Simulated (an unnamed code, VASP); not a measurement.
## Zn: VASP beside the unnamed code

Contents of INCAR:

```
SYSTEM = Zn
ALGO = Normal
EDIFF = 1E-6
ENCUT = 520
ISIF = 2
ISMEAR = -1
LASPH = .TRUE.
LCHARG = .TRUE.
LELF = .TRUE.
LREAL = .FALSE.
LVHAR = .TRUE.
LWAVE = .FALSE.
NBANDS = 32
NELM = 100
PREC = Accurate
SIGMA = 0.1
```

KPOINTS

```
k-points
0
G
  16 16 4
  0 0 0
```

POSCAR

```
Zn
1.0
    2.5322561682      0.0000000000      0.0000000000
   -1.2661280841      2.1929981706      0.0000000000
    0.0000000000      0.0000000000      9.4080977833
Zn
4
Direct
    0.0000000000      1.0000000000      0.0000000000
    0.0000000000      0.0000000000      0.5000000000
    0.3333333333      0.6666666667      0.2500000000
    0.6666666667      0.3333333333      0.7500000000
```

Input for the unnamed code:

```yaml
crystal:
  lattice:
    - [2.5322561682, 0.0, 0.0]
    - [-1.2661280841, 2.1929981706, 0.0]
    - [0.0, 0.0, 9.4080977833]
  atoms:
    - { symbol: Zn, position: [0.0, 1.0, 0.0] }
    - { symbol: Zn, position: [0.0, 0.0, 0.5] }
    - { symbol: Zn, position: [0.3333333333, 0.6666666667, 0.25] }
    - { symbol: Zn, position: [0.6666666667, 0.3333333333, 0.75] }
hamiltonian:
  xc: lda
  pseudopotentials:
    kind: paw
    paw:
      Zn: "pseudopotentials/Zn.paw"
basis:
  ecutwfc: 420
  fft_grid_basis: typed
kpoints:
  mp_grid: { grid: [16, 16, 4], shift: [0, 0, 0] }
magnetization:
  spin_polarized: false
scf:
  occupations: { method: fermi_dirac, width: 0.1 }
  lower_state_search: "off"
output:
  stress: true
```

Alike in both runs: task single point; functional LDA; k mesh 16 × 16 × 4; occupations fermi-dirac, width 0.1 eV; no spin polarisation.

```csv
,VASP,unnamed code
version,VASP 6.6.1,unnamed code
potentials or method,"VASP PAW LDA potentials, release 64 (Zn)","plane waves (420 eV) with PAW, scalar-relativistic"
plane-wave cutoff (eV),520,420
valence electrons in the cell,48,48
```

The unnamed code gave:

```
pressure (GPa)                                                : 4.7
traceless stress, the component that is largest in VASP (GPa) : -1.66
```

Question: Which values does VASP return?

Answer: Pressure (GPa): 5.5; traceless stress, the component that is largest in VASP (GPa): -1.93.

The unnamed code warns that its potentials were made for another functional, while VASP's fit it. LDA's correlation is that of Perdew and Zunger in VASP and of Perdew and Wang (1992) in the unnamed code.

Time and hardware:

- unnamed code: 2.4 s of wall time on 2 threads of an Intel Xeon 6975P-C (Granite Rapids), started by `dft run input.yaml --threads 2 --pin off --max-ram 5120MiB --backend cpu --events-out ev --progress --plain --runs-dir out`.

Each time is that of a single run on a host shared with other jobs, which can slow it. A time includes anything else that the run computed. The unnamed code was a development build. These times show the scale of the cost.
